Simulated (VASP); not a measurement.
Set up this calculation in VASP 6.6.1, as the native input.

| Property | Result |
| --- | --- |
| Task | single point |
| Functional | PBE |
| Dispersion | D3(BJ) |
| Potentials or basis | VASP PAW PBE potentials, release 64 (Ge_d, Sb) |
| Cutoff | 410 eV |
| k mesh | 9 × 9 × 1 |
| Occupations | gaussian, width 0.1 eV |
| Spin | no spin polarisation |
| Dipole correction | yes |
| Further INCAR settings | ALGO = Normal; EDIFF = 1e-06; NBANDS = 27; NELMDL = -8 |

The structure of GeSb lies in POSCAR:

```
GeSb
1.0
    4.0457706693      0.0000000000      0.0000000000
   -2.0228853346      3.5037401775      0.0000000000
    0.0000000000      0.0000000000     19.8341998421
Ge Sb
2 2
Direct
    0.3333333333      0.6666666667      0.2613798927
    0.6666666667      0.3333333333      0.2268808440
    0.0000000000      1.0000000000      0.5346421800
    0.3333333333      0.6666666667      0.4514556220
```

One way to write it, as run:

INCAR

```
  ALGO = Normal
  DIPOL = 0.5 0.5 0.369
  EDIFF = 1E-6
  ENCUT = 410
  GGA = PE
  GGA_COMPAT = F
  IDIPOL = 3
  ISIF = 2
  ISMEAR = 0
  IVDW = 12
  LASPH = T
  LCHARG = F
  LDIPOL = T
  LREAL = F
  LWAVE = F
  NBANDS = 27
  NELM = 120
  NELMDL = -8
  PREC = Accurate
  SIGMA = 0.1
```

KPOINTS

```
k-points
0
Gamma
  9 9 1
```

Potentials or basis: VASP PAW PBE potentials, release 64 (Ge_d, Sb).

Run with:

```console
$ cat potpaw_PBE.64/Ge_d/POTCAR potpaw_PBE.64/Sb/POTCAR > POTCAR
$ mpirun -np 1 vasp_std > vasp.out
```

It gave:

| Quantity | Value |
| --- | --- |
| Largest force | 0.297 eV/Å |
| Band gap on the k mesh | 0.09 eV |
| Dispersion energy per atom | -0.248 eV |

Caveat: spin-orbit coupling is left out, which moves the levels of the heavy elements.

Run time: 2.1 min on 1 thread of Intel Xeon 8481C, with other jobs on the host, peak memory 0.35 GiB.
